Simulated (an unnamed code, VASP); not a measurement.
**Two plane-wave programs on SiSnSeS2**

```
Si Sn Se S
1.0
    -2.47702    2.47702    4.64466
     2.47702   -2.47702    4.64466
     2.47702    2.47702   -4.64466
Si Sn Se S
1 1 1 2
Cartesian
  0.0000 2.4770 2.3223
  0.0000 0.0000 0.0000
  2.4770 0.0000 2.3223
  0.0000 0.0000 6.4503
  0.0000 0.0000 2.8390
```

Change from the starting cell: species swapped into the EuSi2PdAu type (I-4m2, No. 119).

Alike in both runs: functional PBE; k mesh 4 × 4 × 4; occupations gaussian, width 0.15 eV; no spin polarisation.

The unnamed code relaxed the structure, and its values are those at the end. VASP's run is a single point on that final structure, the one shown.

```csv
,VASP,unnamed code
version,VASP 6.6.1,unnamed code
potentials or method,"VASP PAW PBE potentials, release 64 (Si, Sn_d, Se, S)","scalar-relativistic, plane waves, PAW"
plane-wave cutoff (eV),500,420
valence electrons in the cell,36,46
```

The unnamed code gave:

* gap on the k mesh at the Fermi level (eV): none
* pressure (GPa): 0.6
* rms of the force components (eV/Å): 0.013

**Question.** Estimate VASP's values.

**Answer.** gap on the k mesh at the Fermi level (eV): none; pressure (GPa): 0.5; rms of the force components (eV/Å): 0.011.

A gap of «none» marks a metal or a gap that the smearing closes. VASP's potentials hold 36 valence electrons a cell and the unnamed code's 46, so a difference there can come from the potentials and not from the codes.

The k mesh is coarse, so the values compare programs but aren't converged.

Cost of the runs:

- unnamed code: 24 s of wall time on 1 thread of an Intel Xeon 6975P-C (Granite Rapids), started by `dft run input.yaml --threads 1 --pin off --max-ram 2560MiB --backend cpu --events-out ev --progress --plain --runs-dir out`.

Each time is that of a single run on a shared host, so it is rough. The unnamed code's time covers its whole relaxation, of 9 steps. The unnamed code was a development build. These times show the scale of the cost.
